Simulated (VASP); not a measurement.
## TiAl3 (an interface model): single point with PBE

The system is TiAl3 (an interface model).

```
Al Ti
1.0
     5.62818    0.00000    0.00000
    -2.81409    4.87415    0.00000
     0.00000    0.00000   13.78756
Al Ti
18 6
Direct
  0.49926 0.99851 0.00000
  0.49926 0.50074 0.00000
  0.00149 0.50074 0.00000
  0.66713 0.83357 0.16604
  0.33287 0.16643 0.33396
  0.16643 0.33287 0.16604
  0.83357 0.66713 0.33396
  0.83357 0.16643 0.33396
  0.16643 0.83357 0.16604
  0.66713 0.83357 0.83396
  0.33287 0.16643 0.66604
  0.50074 0.00149 0.50000
  0.16643 0.33287 0.83396
  0.83357 0.66713 0.66604
  0.50074 0.49926 0.50000
  0.83357 0.16643 0.66604
  0.16643 0.83357 0.83396
  0.99851 0.49926 0.50000
  0.00000 0.00000 0.00000
  0.66667 0.33333 0.17032
  0.33333 0.66667 0.32968
  0.66667 0.33333 0.82968
  0.33333 0.66667 0.67032
  0.00000 0.00000 0.50000
```

```yaml
Program: VASP 6.6.1
Task: single point
Functional: PBE
Potentials_or_basis: VASP PAW PBE potentials, release 64 (Al, Ti_sv)
Cutoff: 450 eV
k_mesh: 6 × 6 × 3
Occupations: gaussian, width 0.1 eV
Spin: no spin polarisation
```

| Property | Result |
| --- | --- |
| Pressure | 0.2 GPa |
| Largest force | 0.006 eV/Å |
| Band gap on the k mesh | zero (bands 63 and 64 overlap by 0.61 eV) |

Forces in eV/Å, atoms in the order of the input:
```
Al   0.000  0.000  0.000
Al   0.000  0.000  0.000
Al   0.000  0.000  0.000
Al  -0.001 -0.001 -0.002
Al   0.001  0.001  0.002
Al   0.000  0.002 -0.002
Al   0.000 -0.002  0.002
Al  -0.001  0.001  0.002
Al   0.001 -0.001 -0.002
Al  -0.001 -0.001  0.002
Al   0.001  0.001 -0.002
Al   0.000  0.000  0.000
Al   0.000  0.002  0.002
Al   0.000 -0.002 -0.002
Al   0.000  0.000  0.000
Al  -0.001  0.001 -0.002
Al   0.001 -0.001  0.002
Al   0.000  0.000  0.000
Ti   0.000  0.000  0.000
Ti   0.000  0.000 -0.006
Ti   0.000  0.000  0.006
Ti   0.000  0.000  0.006
Ti   0.000  0.000 -0.006
Ti   0.000  0.000  0.000
```

Stress tensor (GPa, compression positive):
```
 0.33  0.00  0.00
 0.00  0.33  0.00
 0.00  0.00 -0.13
```

Levels at points of the mesh, in eV from the Fermi level:
| k point | band 59 | band 60 | band 61 | band 62 | band 63 | band 64 | band 65 | band 66 | band 67 | band 68 |
| --- | --- | --- | --- | --- | --- | --- | --- | --- | --- | --- |
| (0.00, 0.00, 0.00) | -1.13 | -1.13 | -1.05 | -1.05 | -0.88 | -0.10 | -0.10 | 0.25 | 0.27 | 0.27 |
| (0.50, 0.00, 0.00) | -0.69 | -0.33 | -0.01 | 0.12 | 0.25 | 0.49 | 0.55 | 0.57 | 0.62 | 0.65 |

It took 7.1 min on 4 MPI ranks on Intel(R) Xeon(R) Platinum 8124M CPU @ 3.00GHz (Skylake/Cascade Lake) (shared host), peak memory 0.83 GiB a rank.
